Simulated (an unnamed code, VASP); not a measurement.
One calculation of MgO, two programs

The input INCAR:

```
SYSTEM = MgO
ALGO = Normal
EDIFF = 1E-6
EDIFFG = -0.05
ENCUT = 600
IBRION = 2
ISIF = 3
ISMEAR = 0
LASPH = .TRUE.
LCHARG = .FALSE.
LREAL = .FALSE.
LWAVE = .FALSE.
NELM = 60
NSW = 100
PREC = Accurate
SIGMA = 0.1
```

Contents of KPOINTS:

```
k-points
0
G
  8 8 8
  0 0 0
```

The input POSCAR:

```
MgO
1.0
    0.0000000000      2.1245000000      2.1245000000
    2.1245000000      0.0000000000      2.1245000000
    2.1245000000      2.1245000000      0.0000000000
Mg O
1 1
Direct
    0.0000000000      0.0000000000      0.0000000000
    0.5000000000      0.5000000000      0.5000000000
```

Input for the unnamed code:

```yaml
crystal:
  lattice:
    - [0.0, 2.1245, 2.1245]
    - [2.1245, 0.0, 2.1245]
    - [2.1245, 2.1245, 0.0]
  atoms:
    - { symbol: Mg, position: [0.0, 0.0, 0.0] }
    - { symbol: O, position: [0.5, 0.5, 0.5] }
basis:
  ecutwfc: 420
kpoints:
  mp_grid: { grid: [8, 8, 8] }
hamiltonian:
  xc: lda
  pseudopotentials: { kind: paw, paw: { folder: soft_1 } }
scf:
  occupations: { method: gaussian, width: 0.1 }
output:
  forces: true
  stress: true
  eigenvalues: true
relax:
  adjacent_minimum: "off"
  f_tol: 0.05
  max_steps: 80
  cell: { stress_tol: 0.5 }
```

Alike in both runs: task relaxation of cell and atoms; functional LDA; k mesh 8 × 8 × 8; occupations gaussian, width 0.1 eV; no spin polarisation.

|  | VASP | unnamed code |
| --- | --- | --- |
| version | VASP 6.6.1 | unnamed code |
| potentials or method | VASP PAW LDA potentials, release 64 (Mg, O), cutoff 600 eV | scalar-relativistic, plane waves, PAW |
| valence electrons in the cell | 8 | 16 |

```tsv
	VASP	unnamed code	unnamed code less VASP
gap on the k mesh at the Fermi level, each at its own relaxed structure (eV)	5.16	5.01	-0.147
relaxed volume (Å³/atom)	8.89	9.02	+0.131
relaxed cell length with the largest relative difference (Å)	2.930	2.944	+0.0143
```

LDA's correlation is that of Perdew and Zunger in VASP and of Perdew and Wang (1992) in the unnamed code. VASP's potentials hold 8 valence electrons a cell and the unnamed code's 16, so a difference there can come from the potentials and not from the codes.

Cost of the runs:

|  | unnamed code | VASP |
| --- | --- | --- |
| wall time | 1.6 s | not given |
| run on | 3 threads | 1 core |
| processor | Intel Xeon at 2.3 GHz | Intel Xeon 6975P-C |
| launch command | `dft run input.yaml --threads 3 --pin off --max-ram 6144MiB --backend cpu --events-out ev --progress --plain --runs-dir out` | `mpirun -np 1 vasp_std > vasp.out` |

Each time is that of a single run on a host shared with other jobs, which can slow it. The unnamed code's time covers its whole relaxation, of 5 steps. The unnamed code was a development build.
